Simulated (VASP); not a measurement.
# Sn2Sb3Te (P1) in VASP: single point with PBE

Aim: the single point of Sn2Sb3Te with PBE.

All numbers are computed with VASP 6.6.1; they aren't measurements. Logs are shortened: lines on timing, memory, paths and dates and some standing lists are left out, and cuts for length are marked.

**1. The cell of the first run**

The typed cell holds 6 atoms: a = 4.460 Å, b = 4.420 Å, c = 10.780 Å, α = 89.59°, β = 89.43°, γ = 116.39°.

**2. Single point, PBE**

INCAR reads:

```
SYSTEM = Sn2Sb3Te
ALGO     = Normal         ! electronic algorithm
EDIFF    = 1E-6           ! SCF threshold, eV
ENCUT    = 520            ! plane-wave cutoff, eV
GGA      = PE             ! functional
ISIF     = 2              ! what is computed and relaxed
ISMEAR   = 0              ! smearing method
LASPH    = .True.         ! aspherical terms in the spheres
LCHARG   = .False.        ! write CHGCAR
LREAL    = .False.        ! projectors in reciprocal space
LWAVE    = .False.        ! write WAVECAR
NBANDS   = 34             ! bands
NELM     = 80             ! most SCF steps
PREC     = Accurate       ! precision mode
SIGMA    = 0.2            ! smearing width, eV
```

KPOINTS reads:

```
k-points
0
Gamma
  6 6 2
  0 0 0
```

POSCAR reads:

```
Sn2Sb3Te
1.0
    4.4579237878      0.1500977176      0.0211163754
   -2.0967311965      3.8904664209      0.0150226011
    0.0545211029      0.0756195813     10.7796688447
Sn Sb Te
2 3 1
Direct
    0.3037216106      0.6445377822      0.1756102923
    0.6432782469      0.3046551793      0.8213799142
    0.3609580939      0.6935652910      0.6694510501
   -0.0576360737     -0.0557115463      0.4980013511
    0.6926202445      0.3580748174      0.3336227871
    0.0570578778      0.0548784764      0.0019346052
```

Potentials or basis: VASP PAW PBE potentials, release 64 (Sn_d, Sb, Te).

Command:

```console
> cat potpaw_PBE.64/Sn_d/POTCAR potpaw_PBE.64/Sb/POTCAR potpaw_PBE.64/Te/POTCAR > POTCAR
> mpirun -np 1 vasp_std > vasp.out
```

OUTCAR:

```text
SYSTEM = Sn2Sb3Te
   EDIFF = 1E-6
   ENCUT = 520
   GGA = PE
   ISIF = 2
   ISMEAR = 0
   LASPH = .True.
   LREAL = .False.
   NELM = 80
   PREC = Accurate

 ion  position               nearest neighbor table
   1  0.304  0.645  0.176-   5 2.96   6 3.01   5 3.08   6 3.13   5 3.34   6 3.53
   2  0.643  0.305  0.821-   3 2.94   6 3.02   3 3.02   6 3.20   3 3.29   6 3.59
   3  0.361  0.694  0.669-   2 2.94   4 2.95   2 3.02   4 3.16   2 3.29   4 3.54
   4  0.942  0.944  0.498-   5 2.94   3 2.95   5 3.09   3 3.16   5 3.48   3 3.54
   5  0.693  0.358  0.334-   4 2.94   1 2.96   1 3.08   4 3.09   1 3.34   4 3.48
   6  0.057  0.055  0.002-   1 3.01   2 3.02   1 3.13   2 3.20   1 3.53   2 3.59

  LATTYP: Found a triclinic cell.
 ALAT       =     4.6800315209
 B/A-ratio  =     0.9443374378
 C/A-ratio  =     2.3034186636
 COS(alpha) =     0.0071745934
 COS(beta)  =     0.0163296177
 COS(gamma) =     0.5206767549

  Lattice vectors:

 A1 = (   2.3611925913,   4.0405641385,   0.0361389765)
 A2 = (  -2.0967311965,   3.8904664209,   0.0150226011)
 A3 = (   0.0545211029,   0.0756195813,  10.7796688447)

Analysis of symmetry for initial positions (statically):
=====================================================================
 Subroutine PRICEL returns:
 Original cell was already a primitive cell.

 Routine SETGRP: Setting up the symmetry group for a
 triclinic supercell.

 Subroutine GETGRP returns: Found  1 space group operations
 (whereof  1 operations were pure point group operations)
 out of a pool of  2 trial point group operations.

The static configuration has the point symmetry C_1 .

Analysis of symmetry for dynamics (positions and initial velocities):
=====================================================================
 Subroutine PRICEL returns:
 Original cell was already a primitive cell.

 Routine SETGRP: Setting up the symmetry group for a
 triclinic supercell.

 Subroutine GETGRP returns: Found  1 space group operations
 (whereof  1 operations were pure point group operations)
 out of a pool of  2 trial point group operations.

The dynamic configuration has the point symmetry C_1 .

 Subroutine INISYM returns: Found  1 space group operations
 (whereof  1 operations are pure point group operations),
 and found     1 'primitive' translations

----------------------------------------------------------------------------------------

                                     Primitive cell

  volume of cell :     190.3359

  direct lattice vectors                    reciprocal lattice vectors
     4.457923788  0.150097718  0.021116375     0.220330511  0.118752628 -0.001947433
    -2.096731196  3.890466421  0.015022601    -0.008492391  0.252468366 -0.001728118
     0.054521103  0.075619581 10.779668845    -0.000419772 -0.000584467  0.092773451

  length of vectors
     4.460499941  4.419528975 10.780071951     0.250302843  0.252617067  0.092776242

  position of ions in fractional coordinates (direct lattice)
     0.303721611  0.644537782  0.175610292
     0.643278247  0.304655179  0.821379914
     0.360958094  0.693565291  0.669451050
     0.942363926  0.944288454  0.498001351
     0.692620244  0.358074817  0.333622787
     0.057057878  0.054878476  0.001934605

  ion indices of the primitive-cell ions
   primitive index   ion index
                 1           1
                 2           2
                 3           3
                 4           4
                 5           5
                 6           6

----------------------------------------------------------------------------------------

 KPOINTS: k-points

Automatic generation of k-mesh.
 Grid dimensions read from file:
 generate k-points for:    6    6    2

 Generating k-lattice:

  Cartesian coordinates                     Fractional coordinates (reciprocal lattice)
     0.036721752  0.019792105 -0.000324572     0.166666667  0.000000000  0.000000000
    -0.001415399  0.042078061 -0.000288020    -0.000000000  0.166666667 -0.000000000
    -0.000209886 -0.000292233  0.046386726     0.000000000  0.000000000  0.500000000

  Length of vectors
     0.041717140  0.042102845  0.046388121

  Shift w.r.t. Gamma in fractional coordinates (k-lattice)
     0.000000000  0.000000000  0.000000000

 Subroutine IBZKPT returns following result:
 ===========================================

 Found     40 irreducible k-points:

 Following reciprocal coordinates:
            Coordinates               Weight
  0.000000  0.000000  0.000000      1.000000
  0.166667  0.000000 -0.000000      2.000000
  0.333333  0.000000 -0.000000      2.000000
  0.500000 -0.000000 -0.000000      1.000000
  0.000000  0.166667  0.000000      2.000000
  0.166667  0.166667  0.000000      2.000000
[... 16 lines left out ...]
  0.333333 -0.000000  0.500000      2.000000
  0.500000 -0.000000  0.500000      1.000000
 [... further k-points ...]
   k-points           NKPTS =     40   k-points in BZ     NKDIM =     40   number of bands    NBANDS=     34
   number of dos      NEDOS =    301   number of ions     NIONS =      6
   total plane-waves  NPLWV = 103680
   dimension x,y,z NGX =    36 NGY =   36 NGZ =   80
   dimension x,y,z NGXF=    72 NGYF=   72 NGZF=  160
   ions per type =               2   3   1
   NGX,Y,Z   is equivalent  to a cutoff of  13.42, 13.54, 12.34 a.u.
   NGXF,Y,Z  is equivalent  to a cutoff of  26.83, 27.08, 24.67 a.u.
 SYSTEM =  Sn2Sb3Te
   PREC   = accura    normal or accurate (medium, high low for compatibility)
   ISTART =      0    job   : 0-new  1-cont  2-samecut
   ICHARG =      2    charge: 1-file 2-atom 10-const
   ISPIN  =      1    spin polarized calculation?
   LNONCOLLINEAR =      F non collinear calculations
   LSORBIT =      F    spin-orbit coupling
   LASPH  =      T    aspherical Exc in radial PAW
   ENCUT  =  520.0 eV  38.22 Ry    6.18 a.u.   8.29  8.22 20.04*2*pi/ulx,y,z
   NELM   =     80;   NELMIN=  2; NELMDL= -5     # of ELM steps
   EDIFF  = 0.1E-05   stopping-criterion for ELM
   LREAL  =      F    real-space projection
   EDIFFG = 0.1E-04   stopping-criterion for IOM
   NSW    =      0    number of steps for IOM
   IBRION =     -1    ionic relax: 0-MD 1-quasi-New 2-CG
   NFREE  =      0    steps in history (QN), initial steepest desc. (CG)
   ISIF   =      2    stress and relaxation
   ISYM   =      2    0-nonsym 1-usesym 2-fastsym
   POTIM  = 0.5000    time-step for ionic-motion
   TEBEG  =    0.0;   TEEND  =   0.0 temperature during run
   PSTRESS=    0.0 pullay stress
   NELECT =      49.0000    total number of electrons
   NUPDOWN=      -1.0000    fix difference up-down
   EMIN   =  10.00;   EMAX   =-10.00  energy-range for DOS
   EFERMI =   0.00;   METHOD = LEGACY
   ISMEAR =     0;   SIGMA  =   0.20  broadening in eV -4-tet -1-fermi 0-gaus
   EFERMI_NEDOS =   21; number of points for ismear=-14 and -15
   IALGO  =     38    algorithm
   IMIX   =      4    mixing-type and parameters
     AMIX     =   0.40;   BMIX     =  1.00
     AMIX_MAG =   1.60;   BMIX_MAG =  1.00
  volume/ion in A,a.u.               =      31.72       214.07
  Fermi-wavevector in a.u.,A,eV,Ry     =   1.041438  1.968032 14.756777  1.084592
  Thomas-Fermi vector in A             =   2.176058
   LORBIT       =      0    0 simple, 1 ext, 2 COOP (PROOUT), +10 PAW based schemes
   GGA     = PE    functional components
   LHFCALC =     F    Hartree Fock is set to
   AEXX    =    0.0000 exact exchange contribution
   IVDW    =     0    specifies the selected vdW correction
   LEPSILON=     F    determine dielectric tensor
   LRPA    =     F    only Hartree local field effects (RPA)
 non-spin polarized calculation
 Gauss-broadening in eV      SIGMA  =   0.20
  energy-cutoff  :      520.00
  volume of cell :      190.34
 maximum number of plane-waves:      5143
 NGX is ok and might be reduce to    36

 number of electron      49.0000002 magnetization

 Free energy of the ion-electron system (eV)
  ---------------------------------------------------
  ext. energy  EPLUGINS =         0.00000000
  ---------------------------------------------------
  free energy    TOTEN  =       -23.66116485 eV

  energy without entropy =      -23.62737289  energy(sigma->0) =      -23.64426887

 E-fermi :   6.2855     XC(G=0):  -9.3831

 val. band max:        6.2409331633   @ k =   0.3333   0.3333   0.5000
 cond. band min:       6.3118780384   @ k =  -0.0000   0.1667   0.5000
 fundamental gap:      0.0709448750
 Fermi energy:         6.2855183210

 k-point     1 :       0.0000    0.0000    0.0000
  band No.  band energies     occupation
      1     -15.1401      2.00000
      2     -15.1269      2.00000
      3     -15.1061      2.00000
      4     -15.1054      2.00000
      5     -15.0992      2.00000
      6     -15.0931      2.00000
[... 26 lines left out ...]
     33       9.6428      0.00000
     34       9.6949      0.00000

 k-point     2 :       0.1667    0.0000   -0.0000
  band No.  band energies     occupation
      1     -15.1397      2.00000
      2     -15.1271      2.00000
      3     -15.1085      2.00000
      4     -15.1066      2.00000
      5     -15.0986      2.00000
      6     -15.0917      2.00000
[... 26 lines left out ...]
     33       9.7402      0.00000
     34      10.3239      0.00000

 k-point     3 :       0.3333    0.0000   -0.0000
  band No.  band energies     occupation
      1     -15.1391      2.00000
      2     -15.1276      2.00000
      3     -15.1129      2.00000
      4     -15.1093      2.00000
      5     -15.0973      2.00000
      6     -15.0887      2.00000
[... 26 lines left out ...]
     33      11.0523      0.00000
     34      11.3078      0.00000
[... 704 lines left out ...]
 k-point    23 :       0.3333   -0.0000    0.5000
  band No.  band energies     occupation
      1     -15.1391      2.00000
      2     -15.1276      2.00000
      3     -15.1129      2.00000
      4     -15.1094      2.00000
      5     -15.0973      2.00000
      6     -15.0887      2.00000
[... 26 lines left out ...]
     33      10.7091      0.00000
     34      11.2581      0.00000

 k-point    24 :       0.5000   -0.0000    0.5000
  band No.  band energies     occupation
      1     -15.1388      2.00000
      2     -15.1279      2.00000
      3     -15.1151      2.00000
      4     -15.1108      2.00000
      5     -15.0966      2.00000
      6     -15.0872      2.00000
[... 26 lines left out ...]
     33      11.2506      0.00000
     34      11.7809      0.00000

 [... further k-points ...]

------------------------ aborting loop because EDIFF is reached ----------------------------------------

  FORCE on cell =-STRESS in cart. coord.  units (eV):
  Direction    XX          YY          ZZ          XY          YZ          ZX
  --------------------------------------------------------------------------------------
  -------------------------------------------------------------------------------------
  Total       -0.0063890     -0.0054172      0.0105004      0.0608989     -0.0417033     -0.1005385
  in kB       -0.0537802     -0.0455998      0.0883883      0.5126246     -0.3510431     -0.8462960
  external PRESSURE =      -0.0036639 kB  Pullay stress =       0.0000000 kB

 VOLUME and BASIS-vectors are now :
 -----------------------------------------------------------------------------
  energy-cutoff  :      520.00
  volume of cell :      190.34
      direct lattice vectors                 reciprocal lattice vectors
     4.457923788  0.150097718  0.021116375     0.220330511  0.118752628 -0.001947433
    -2.096731196  3.890466421  0.015022601    -0.008492391  0.252468366 -0.001728118
     0.054521103  0.075619581 10.779668845    -0.000419772 -0.000584467  0.092773451

 POSITION                                       TOTAL-FORCE (eV/Angst)
 -----------------------------------------------------------------------------------
      0.01212      2.56642      1.90912         0.018048      0.012595     -0.004895
      2.27369      1.34392      8.87236         0.006791      0.017776      0.001052
      0.19140      2.80310      7.23450        -0.015277     -0.021284     -0.014618
      2.24822      3.85283      5.40237         0.008887      0.013772      0.015494
      2.35505      1.52227      3.61635        -0.007905     -0.019623     -0.000869
      0.13940      0.22221      0.02288        -0.010544     -0.003236      0.003835
 -----------------------------------------------------------------------------------
    total drift:                                0.000272      0.000270     -0.000580

  FREE ENERGIE OF THE ION-ELECTRON SYSTEM (eV)
  ---------------------------------------------------
  free  energy   TOTEN  =       -23.6611648537 eV

  energy  without entropy=      -23.6273728928  energy(sigma->0) =      -23.64426887
```

It took 7.5 min on 1 thread of Intel Xeon Platinum 8259CL at 2.50GHz (Skylake/Cascade Lake), shared host; peak memory 0.45 GiB.

What came out:

```yaml
Free_energy: -23.6612 eV
Pressure: 0.0 GPa
Largest_force: 0.030 eV/Å
Band_gap_on_the_k_mesh: zero (an odd number of electrons rules out a gap without spin polarisation)
```

Forces on the atoms (eV/Å):
```
Sn   0.018  0.013 -0.005
Sn   0.007  0.018  0.001
Sb  -0.015 -0.021 -0.015
Sb   0.009  0.014  0.015
Sb  -0.008 -0.020 -0.001
Te  -0.011 -0.003  0.004
```

Caveat: spin-orbit coupling is left out, which moves the levels of the heavy elements; an odd number of electrons without spin polarisation forces a metal; a magnetic or distorted state may lie lower.

The gap in the log of VASP goes by the Fermi energy; the results here count the filled bands.